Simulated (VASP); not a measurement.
Here is a VASP 6.6.1 calculation.

The input INCAR:

```
SYSTEM = InAs
PREC = Accurate
ENCUT = 400
EDIFF = 1E-6
ISMEAR = 0
SIGMA = 0.05
LREAL = .FALSE.
LASPH = .TRUE.
NELM = 120
ALGO = Normal
ISIF = 2
LWAVE = .FALSE.
LCHARG = .FALSE.
LDIPOL = .TRUE.
IDIPOL = 3
DIPOL = 0.5 0.5 0.390
GGA = PE
IVDW = 12
NBANDS = 26
GGA_COMPAT = .FALSE.
NELMDL = -8
```

File KPOINTS:

```
regular mesh
0
G
  6 6 1
  0 0 0
```

File POSCAR:

```
InAs
1.0
    4.3353547912      0.0000000000      0.0000000000
   -2.1676773956      3.7545273836      0.0000000000
    0.0000000000      0.0000000000     18.8390652132
In As
2 2
Direct
    0.3333333333      0.6666666667      0.2744049425
    0.2222222222      1.1111111111      0.5403168946
    0.6666666667      0.3333333333      0.2388653550
    0.5555555556      0.7777777778      0.5047773071
```

Potentials or basis: VASP PAW PBE potentials, release 64 (In_d, As).

Run with:

```bash
$ cat potpaw_PBE.64/In_d/POTCAR potpaw_PBE.64/As/POTCAR > POTCAR
$ mpirun -np 1 vasp_std > vasp.out
```

Problem. Estimate the band gap on the k mesh.

Solution. 0.07 eV, direct.

Problem. Predict the largest force.

Solution. 0.163 eV/Å.

Problem. Estimate the dispersion energy per atom.

Solution. -0.167 eV.

Forces in eV/Å, atoms in the order of the input:
```
In   0.010  0.006  0.163
In   0.010  0.006 -0.056
As   0.005  0.003 -0.014
As  -0.026 -0.015 -0.093
```

Caveat: spin-orbit coupling is left out, which moves the levels of the heavy elements.

The PBE+D3(BJ) single point behind this (4 atoms in its input) took 57 s of wall time on one MPI rank of AMD EPYC 9R45 (Zen 5). The host was shared with other jobs.
